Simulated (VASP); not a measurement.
# SrTaO2 (P4/nmm) in VASP: single point with PBE

Aim: the single point of SrTaO2 with PBE.

Everything below comes from runs of VASP 6.6.1. Logs are shortened: lines on timing, memory, paths and dates and some standing lists are left out, and cuts for length are marked.

## (1) The cell of the first run

It takes space group P4/nmm (No. 129, tetragonal). Conventional cell: a = 3.966 Å, b = 3.966 Å, c = 15.869 Å, α = 90.00°, β = 90.00°, γ = 90.00°. Within 3.2 Å of Sr (site symmetry 4mm) lie 9 O at 2.45 to 2.81 Å. Sr (site symmetry 4mm) has 8 O at 2.80 to 2.87 Å and 9 Ta at 3.19 to 3.56 Å within 3.7 Å. Within 2.6 Å of Ta (site symmetry 4mm) lie 6 O at 1.98 to 2.10 Å. Within 3.0 Å of Ta (site symmetry 4mm) lie 1 O at 2.19 Å and 4 Ta at 2.98 Å. Within 2.6 Å of O (site symmetry 2mm) lie 2 Ta at 1.98 Å. O (site symmetry 4mm) has 2 Ta at 2.00 to 2.19 Å within 2.6 Å. Within 2.9 Å of O (site symmetry 4mm) lie 1 Ta at 2.10 Å and 5 Sr at 2.45 to 2.81 Å and 4 O at 2.84 Å.

## (2) Single point, PBE

INCAR reads:

```
PREC = Accurate ; ENCUT = 520
EDIFF = 1E-6 ; ISMEAR = 0
SIGMA = 0.1 ; LREAL = Auto
LASPH = True ; NELM = 80
ALGO = Normal ; ISIF = 2
LWAVE = False ; LCHARG = False
GGA = PE ; NBANDS = 80
```

KPOINTS reads:

```
Automatic mesh
0
Gamma
  8 8 2
```

POSCAR reads:

```
SrTaO2
1.0
    3.9658862542      0.0000000000      0.0000000000
    0.0000000000      3.9658862542      0.0000000000
    0.0000000000      0.0000000000     15.8687002196
Sr Ta O
4 4 8
Direct
    0.5000000000      0.0000000000      0.5827000728
    0.5000000000      0.0000000000      0.8304546031
    0.0000000000      0.5000000000      0.4172999272
    0.0000000000      0.5000000000      0.1695453969
    0.0000000000      0.5000000000      0.7040552482
    0.0000000000      0.5000000000      0.9683764349
    0.5000000000      0.0000000000      0.2959447518
    0.5000000000      0.0000000000      0.0316235651
    0.5000000000      0.5000000000      0.6996439578
    0.0000000000      0.0000000000      0.6996439578
    0.0000000000      0.5000000000      0.8300852665
    0.0000000000      0.5000000000      0.5719163038
    0.5000000000      0.5000000000      0.3003560422
    0.0000000000      0.0000000000      0.3003560422
    0.5000000000      0.0000000000      0.1699147335
    0.5000000000      0.0000000000      0.4280836962
```

Potentials or basis: VASP PAW PBE potentials, release 64 (Sr_sv, Ta_pv, O).

On the command line:

```
$ cat potpaw_PBE.64/Sr_sv/POTCAR potpaw_PBE.64/Ta_pv/POTCAR potpaw_PBE.64/O/POTCAR > POTCAR
$ mpirun -np 1 vasp_std > vasp.out
```

OUTCAR:

```text
PREC = Accurate
   ENCUT = 520
   EDIFF = 1E-6
   ISMEAR = 0
   LREAL = Auto
   LASPH = True
   NELM = 80
   ISIF = 2
   GGA = PE

 ion  position               nearest neighbor table
   1  0.500  0.000  0.583-  16 2.45  10 2.72   9 2.72   9 2.72  10 2.72  12 2.81  12 2.81  12 2.81
                            12 2.81   5 3.40   5 3.40   5 3.40   5 3.40   3 3.84   3 3.84   3 3.84
   2  0.500  0.000  0.830-  11 2.80  11 2.80  11 2.80  11 2.80  10 2.87  10 2.87   9 2.87   9 2.87
                             8 3.19   5 3.45   5 3.45   5 3.45   5 3.45   6 3.56   6 3.56   6 3.56
   3  0.000  0.500  0.417-  12 2.45  13 2.72  14 2.72  14 2.72  13 2.72  16 2.81  16 2.81  16 2.81
                            16 2.81   7 3.40   7 3.40   7 3.40   7 3.40   1 3.84   1 3.84   1 3.84
   4  0.000  0.500  0.170-  15 2.80  15 2.80  15 2.80  15 2.80  14 2.87  13 2.87  13 2.87  14 2.87
                             6 3.19   7 3.45   7 3.45   7 3.45   7 3.45   8 3.56   8 3.56   8 3.56
   5  0.000  0.500  0.704-   9 1.98  10 1.98  10 1.98   9 1.98  11 2.00  12 2.10   1 3.40   1 3.40
                             1 3.40   1 3.40   2 3.45   2 3.45   2 3.45   2 3.45
   6  0.000  0.500  0.968-  11 2.19   8 2.98   8 2.98   8 2.98   8 2.98   4 3.19   2 3.56   2 3.56
                             2 3.56   2 3.56
   7  0.500  0.000  0.296-  13 1.98  14 1.98  13 1.98  14 1.98  15 2.00  16 2.10   3 3.40   3 3.40
                             3 3.40   3 3.40   4 3.45   4 3.45   4 3.45   4 3.45
   8  0.500  0.000  0.032-  15 2.19   6 2.98   6 2.98   6 2.98   6 2.98   2 3.19   4 3.56   4 3.56
                             4 3.56   4 3.56
   9  0.500  0.500  0.700-   5 1.98   5 1.98   1 2.72   1 2.72   2 2.87   2 2.87
  10  0.000  0.000  0.700-   5 1.98   5 1.98   1 2.72   1 2.72   2 2.87   2 2.87
  11  0.000  0.500  0.830-   5 2.00   6 2.19   2 2.80   2 2.80   2 2.80   2 2.80
  12  0.000  0.500  0.572-   5 2.10   3 2.45   1 2.81   1 2.81   1 2.81   1 2.81
  13  0.500  0.500  0.300-   7 1.98   7 1.98   3 2.72   3 2.72   4 2.87   4 2.87
  14  0.000  0.000  0.300-   7 1.98   7 1.98   3 2.72   3 2.72   4 2.87   4 2.87
  15  0.500  0.000  0.170-   7 2.00   8 2.19   4 2.80   4 2.80   4 2.80   4 2.80
  16  0.500  0.000  0.428-   7 2.10   1 2.45   3 2.81   3 2.81   3 2.81   3 2.81

  LATTYP: Found a simple tetragonal cell.
 ALAT       =     3.9658862542
 C/A-ratio  =     4.0012998867

  Lattice vectors:

 A1 = (   3.9658862542,   0.0000000000,   0.0000000000)
 A2 = (   0.0000000000,   3.9658862542,   0.0000000000)
 A3 = (   0.0000000000,   0.0000000000,  15.8687002196)

Analysis of symmetry for initial positions (statically):
=====================================================================
 Subroutine PRICEL returns:
 Original cell was already a primitive cell.

 Routine SETGRP: Setting up the symmetry group for a
 simple tetragonal supercell.

 Subroutine GETGRP returns: Found 16 space group operations
 (whereof  8 operations were pure point group operations)
 out of a pool of 16 trial point group operations.

The static configuration has the point symmetry D_2d.
[... 160 lines left out ...]
   IALGO  =     38    algorithm
   IMIX   =      4    mixing-type and parameters
     AMIX     =   0.40;   BMIX     =  1.00
     AMIX_MAG =   1.60;   BMIX_MAG =  1.00
  volume/ion in A,a.u.               =      15.60       105.27
  Fermi-wavevector in a.u.,A,eV,Ry     =   1.323911  2.501829 23.847487  1.752741
  Thomas-Fermi vector in A             =   2.453485
   LORBIT       =      0    0 simple, 1 ext, 2 COOP (PROOUT), +10 PAW based schemes
   GGA     = PE    functional components
   LHFCALC =     F    Hartree Fock is set to
   AEXX    =    0.0000 exact exchange contribution
   IVDW    =     0    specifies the selected vdW correction
   LEPSILON=     F    determine dielectric tensor
   LRPA    =     F    only Hartree local field effects (RPA)
 non-spin polarized calculation
 Gauss-broadening in eV      SIGMA  =   0.10
  energy-cutoff  :      520.00
  volume of cell :      249.59
 maximum number of plane-waves:      6803
 NGX is ok and might be reduce to    30

 number of electron     131.9999963 magnetization

 Free energy of the ion-electron system (eV)
  ---------------------------------------------------
  ext. energy  EPLUGINS =         0.00000000
  ---------------------------------------------------
  free energy    TOTEN  =      -130.38467490 eV

  energy without entropy =     -130.36431984  energy(sigma->0) =     -130.37449737

 E-fermi :   5.4278     XC(G=0): -10.7706

 val. band max:        5.3980312133   @ k =   0.3750   0.0000   0.5000
 cond. band min:       5.4374570817   @ k =   0.2500   0.0000   0.0000
 fundamental gap:      0.0394258684
 Fermi energy:         5.4278245138

 k-point     1 :       0.0000    0.0000    0.0000
  band No.  band energies     occupation
      1     -31.4113      2.00000
      2     -31.4113      2.00000
      3     -31.4113      2.00000
      4     -31.4113      2.00000
      5     -31.3714      2.00000
      6     -31.3683      2.00000
[... 1933 lines left out ...]
     77       8.5632      0.00000
     78       8.5632      0.00000

 [... further k-points ...]

 [bands above 78 left out]

------------------------ aborting loop because EDIFF is reached ----------------------------------------

  FORCE on cell =-STRESS in cart. coord.  units (eV):
  Direction    XX          YY          ZZ          XY          YZ          ZX
  --------------------------------------------------------------------------------------
  -------------------------------------------------------------------------------------
  Total        0.7321073      0.7321073      0.9434889      0.0000000      0.0000000      0.0000000
  in kB        4.6996276      4.6996276      6.0565529      0.0000000      0.0000000      0.0000000
  external PRESSURE =       5.1519360 kB  Pullay stress =       0.0000000 kB

 VOLUME and BASIS-vectors are now :
 -----------------------------------------------------------------------------
  energy-cutoff  :      520.00
  volume of cell :      249.59
      direct lattice vectors                 reciprocal lattice vectors
     3.965886254  0.000000000  0.000000000     0.252150449  0.000000000  0.000000000
     0.000000000  3.965886254  0.000000000     0.000000000  0.252150449  0.000000000
     0.000000000  0.000000000 15.868700220     0.000000000  0.000000000  0.063017133

 POSITION                                       TOTAL-FORCE (eV/Angst)
 -----------------------------------------------------------------------------------
      1.98294      0.00000      9.24669         0.000000     -0.000000     -0.000437
      1.98294      0.00000     13.17824        -0.000000      0.000000      0.006483
      0.00000      1.98294      6.62201         0.000000      0.000000      0.000437
      0.00000      1.98294      2.69047         0.000000      0.000000     -0.006483
      0.00000      1.98294     11.17244         0.000000      0.000000     -0.031122
      0.00000      1.98294     15.36688        -0.000000      0.000000      0.008499
[... 8 lines left out ...]
      1.98294      0.00000      2.69633         0.000000      0.000000     -0.077342
      1.98294      0.00000      6.79313        -0.000000      0.000000      0.009891
 -----------------------------------------------------------------------------------
    total drift:                                0.000000     -0.000000      0.000000

  FREE ENERGIE OF THE ION-ELECTRON SYSTEM (eV)
  ---------------------------------------------------
  free  energy   TOTEN  =      -130.3846749006 eV

  energy  without entropy=     -130.3643198437  energy(sigma->0) =     -130.37449737
```

OSZICAR:

```text
N       E                     dE             d eps       ncg     rms          rms(c)
DAV:   1     0.116570451208E+04    0.11657E+04   -0.72041E+04  4888   0.164E+03
[... 11 lines left out ...]
DAV:  13    -0.130384232090E+03    0.11954E-02   -0.23644E-02  6216   0.533E-01    0.220E-01
DAV:  14    -0.130384815627E+03   -0.58354E-03   -0.55785E-03  6128   0.226E-01    0.161E-01
DAV:  15    -0.130387068719E+03   -0.22531E-02   -0.11438E-02  5904   0.201E-01    0.255E-01
DAV:  16    -0.130384677067E+03    0.23917E-02   -0.96836E-03  6632   0.236E-01    0.346E-02
DAV:  17    -0.130384675542E+03    0.15250E-05   -0.30797E-04  5664   0.512E-02    0.159E-02
DAV:  18    -0.130384673911E+03    0.16310E-05   -0.40528E-05  6392   0.181E-02    0.581E-03
DAV:  19    -0.130384674901E+03   -0.98925E-06   -0.35056E-06  4632   0.824E-03
   1 F= -.13038467E+03 E0= -.13037450E+03  d E =-.203551E-01
```

stdout:

```text
POSCAR found type information on POSCAR SrTaO
 POSCAR found :  3 types and      16 ions
 scaLAPACK will be used
 LDA part: xc-table for (Slater+PW92), standard interpolation
 POSCAR, INCAR and KPOINTS ok, starting setup
 FFT: planning ... GRIDC
 FFT: planning ... GRID_SOFT
 FFT: planning ... GRID
 WAVECAR not read
 entering main loop
```

Wall time 26 min (1 thread of Intel Xeon Platinum 8259CL at 2.50GHz (Skylake/Cascade Lake), shared host); peak memory 0.55 GiB.

Results:

* Free energy: -130.3847 eV
* Pressure: 0.5 GPa
* Largest force: 0.077 eV/Å
* Band gap on the k mesh: zero (bands 66 and 67 overlap by 0.70 eV)

Forces in eV/Å, atoms in the order of the input:
```
Sr   0.000  0.000  0.000
Sr   0.000  0.000  0.006
Sr   0.000  0.000  0.000
Sr   0.000  0.000 -0.006
Ta   0.000  0.000 -0.031
Ta   0.000  0.000  0.008
Ta   0.000  0.000  0.031
Ta   0.000  0.000 -0.008
O    0.000  0.000  0.008
O    0.000  0.000  0.008
O    0.000  0.000  0.077
O    0.000  0.000 -0.010
O    0.000  0.000 -0.008
O    0.000  0.000 -0.008
O    0.000  0.000 -0.077
O    0.000  0.000  0.010
```

Caveat: spin-orbit coupling is left out, which moves the levels of the heavy elements.

The gap in the log of VASP goes by the Fermi energy; the results here count the filled bands.